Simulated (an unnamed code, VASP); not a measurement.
# Two plane-wave programs on BAs2

File INCAR:

```
SYSTEM = BAs2
  ALGO = Normal
  EDIFF = 1E-7
  EDIFFG = -0.01
  ENCUT = 600
  GGA = PE
  IBRION = 2
  ISIF = 3
  ISMEAR = 0
  LASPH = .TRUE.
  LCHARG = .FALSE.
  LREAL = .FALSE.
  LWAVE = .FALSE.
  NELM = 60
  NSW = 100
  PREC = Accurate
  SIGMA = 0.1
```

Contents of KPOINTS:

```
k-points
0
G
  10 10 10
  0 0 0
```

POSCAR

```
BAs2
1.0
   -3.7037992836      3.7037992836      2.1138585093
    3.7037992836     -3.7037992836      2.1138585093
    3.7037992836      3.7037992836     -2.1138585093
B As
2 4
Direct
    0.6939232818      0.6939232818      0.0000000000
    0.3060767182      0.3060767182      0.0000000000
    0.0000000000      0.7541130171      0.7541130171
    0.0000000000      0.2458869829      0.2458869829
    0.7541130171      0.0000000000      0.7541130171
    0.2458869829      0.0000000000      0.2458869829
```

Input for the unnamed code:

```yaml
crystal:
  lattice:
    - [-3.7037992836, 3.7037992836, 2.1138585093]
    - [3.7037992836, -3.7037992836, 2.1138585093]
    - [3.7037992836, 3.7037992836, -2.1138585093]
  atoms:
    - { symbol: B, position: [0.6939232818, 0.6939232818, 0.0] }
    - { symbol: B, position: [0.3060767182, 0.3060767182, 0.0] }
    - { symbol: As, position: [0.0, 0.7541130171, 0.7541130171] }
    - { symbol: As, position: [0.0, 0.2458869829, 0.2458869829] }
    - { symbol: As, position: [0.7541130171, 0.0, 0.7541130171] }
    - { symbol: As, position: [0.2458869829, 0.0, 0.2458869829] }
basis:
  ecutwfc: 420
kpoints:
  mp_grid: { grid: [10, 10, 10] }
hamiltonian:
  xc: pbe
scf:
  occupations: { method: gaussian, width: 0.1 }
output:
  forces: true
  stress: true
  eigenvalues: true
  write_density: true
  write_potential: true
  elf: true
  volumetric_format: npy
relax:
  adjacent_minimum: "off"
  f_tol: 0.01
  max_steps: 80
  cell: { stress_tol: 0.05 }
```

Alike in both runs: task relaxation of cell and atoms; functional PBE; k mesh 10 × 10 × 10; occupations gaussian, width 0.1 eV; no spin polarisation.

|  | VASP | unnamed code |
| --- | --- | --- |
| version | VASP 6.6.1 | unnamed code |
| potentials or method | VASP PAW PBE potentials, release 64 (B, As) | scalar-relativistic, plane waves, PAW |
| plane-wave cutoff (eV) | 600 | 420 |
| valence electrons in the cell | 26 | 66 |

|  | VASP | unnamed code | unnamed code less VASP |
| --- | --- | --- | --- |
| gap on the k mesh at the Fermi level, each at its own relaxed structure (eV) | none | none | - |
| relaxed volume (Å³/atom) | 19.38 | 19.43 | +0.051 |
| relaxed length of the cell vector where the two differ most in proportion (Å) | 5.654 | 5.662 | +0.0085 |

A gap of «none» marks a metal or a gap that the smearing closes. VASP's potentials hold 26 valence electrons a cell and the unnamed code's 66, so a difference there can come from the potentials and not from the codes.

Cost of the runs:

|  | unnamed code | VASP |
| --- | --- | --- |
| wall time | 234 s | not given |
| run on | 1 thread | 1 core |
| processor | Intel Xeon at 2.5 GHz (Skylake/Cascade Lake) | Intel Xeon 6975P-C (Granite Rapids) |
| launch command | `dft run input.yaml --threads 1 --pin off --max-ram 2560MiB --backend cpu --events-out ev --progress --plain --runs-dir out` | `mpirun -np 1 vasp_std > vasp.out` |

Each run was timed once on a host shared with other jobs, which can slow it. The unnamed code's time covers its whole relaxation, of 4 steps. The unnamed code was a development build.
